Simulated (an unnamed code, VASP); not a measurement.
**One calculation of NbH8, two programs**

File INCAR:

```
ALGO = Fast ; EDIFF = 1E-6
ENCUT = 520 ; GGA = PE
ISIF = 2 ; ISMEAR = 0
LASPH = True ; LCHARG = False
LREAL = False ; LWAVE = False
NBANDS = 20 ; NELM = 100
PREC = Accurate ; SIGMA = 0.1
```

KPOINTS

```
k-points
0
Gamma
  14 14 14
```

Contents of POSCAR:

```
NbH8
1.0
   -3.5397860204      3.5397860204      1.4251052117
    3.5397860204     -3.5397860204      1.4251052117
    3.5397860204      3.5397860204     -1.4251052117
Nb H
1 8
Direct
    0.0000000000      0.0000000000      0.0000000000
    0.3614767519      0.3614767519      0.7229535038
    0.3614767519      0.6385232481      0.0000000000
    0.6385232481      0.6385232481      0.2770464962
    0.6385232481      0.3614767519      0.0000000000
    0.0000000000      0.2611367851      0.2611367851
    0.2611367851      0.0000000000      0.2611367851
    0.0000000000      0.7388632149      0.7388632149
    0.7388632149      0.0000000000      0.7388632149
```

Input for the unnamed code:

```yaml
crystal:
  lattice:
    - [-3.5397860204, 3.5397860204, 1.4251052117]
    - [3.5397860204, -3.5397860204, 1.4251052117]
    - [3.5397860204, 3.5397860204, -1.4251052117]
  atoms:
    - { symbol: Nb, position: [0.0, 0.0, 0.0] }
    - { symbol: H, position: [0.3614767519, 0.3614767519, 0.7229535038] }
    - { symbol: H, position: [0.3614767519, 0.6385232481, 0.0] }
    - { symbol: H, position: [0.6385232481, 0.6385232481, 0.2770464962] }
    - { symbol: H, position: [0.6385232481, 0.3614767519, 0.0] }
    - { symbol: H, position: [0.0, 0.2611367851, 0.2611367851] }
    - { symbol: H, position: [0.2611367851, 0.0, 0.2611367851] }
    - { symbol: H, position: [0.0, 0.7388632149, 0.7388632149] }
    - { symbol: H, position: [0.7388632149, 0.0, 0.7388632149] }
basis:
  ecutwfc: 420
kpoints:
  mp_grid: { grid: [14, 14, 14] }
  band_path:
    path:
      - [[0.0, 0.0, 0.0], [0.0, 0.0, 0.5], [-0.5, 0.5, 0.5], [0.0, 0.0, 0.0], [0.29052097, 0.29052097, -0.29052097]]
      - [[-0.29052097, 0.70947903, 0.29052097], [-0.5, 0.5, 0.5]]
      - [[0.0, 0.0, 0.5], [0.25, 0.25, 0.25], [0.0, 0.5, 0.0], [0.0, 0.0, 0.0]]
    npoints: 14
hamiltonian:
  xc: pbe
scf:
  occupations: { method: gaussian, width: 0.1 }
  n_extra_bands: 22
output:
  forces: true
  stress: true
  eigenvalues: true
  populations: true
  dos: { projected: true, de: 0.02, nscf_kmesh: { grid: [17, 17, 17] } }
  bader: true
```

Alike in both runs: task single point; functional PBE; k mesh 14 × 14 × 14; occupations gaussian, width 0.1 eV; no spin polarisation.

```csv
,VASP,unnamed code
version,VASP 6.6.1,unnamed code
potentials or method,"VASP PAW PBE potentials, release 64 (Nb_sv, H)","scalar-relativistic, plane waves, PAW"
plane-wave cutoff (eV),520,420
valence electrons in the cell,21,21
```

|  | VASP | unnamed code | unnamed code less VASP |
| --- | --- | --- | --- |
| gap on the k mesh at the Fermi level (eV) | none | none | - |
| pressure (GPa) | -0.3 | 0.0 | +0.32 |

A gap of «none» marks a metal or a gap that the smearing closes.

Run times:

|  | unnamed code | VASP |
| --- | --- | --- |
| wall time | 202 s | not given |
| run on | 1 thread | 1 core |
| processor | Arm Neoverse N1 | virtual AMD Turin |
| launch command | `dft run input.yaml --threads 1 --pin off --max-ram 2560MiB --backend cpu --events-out ev --progress --plain --runs-dir out` | `mpirun -np 1 vasp_std > vasp.out` |

Each run was timed once on a host shared with other jobs, which can slow it. A run may also have computed things that aren't shown. The unnamed code was a development build. These times show the scale of the cost.
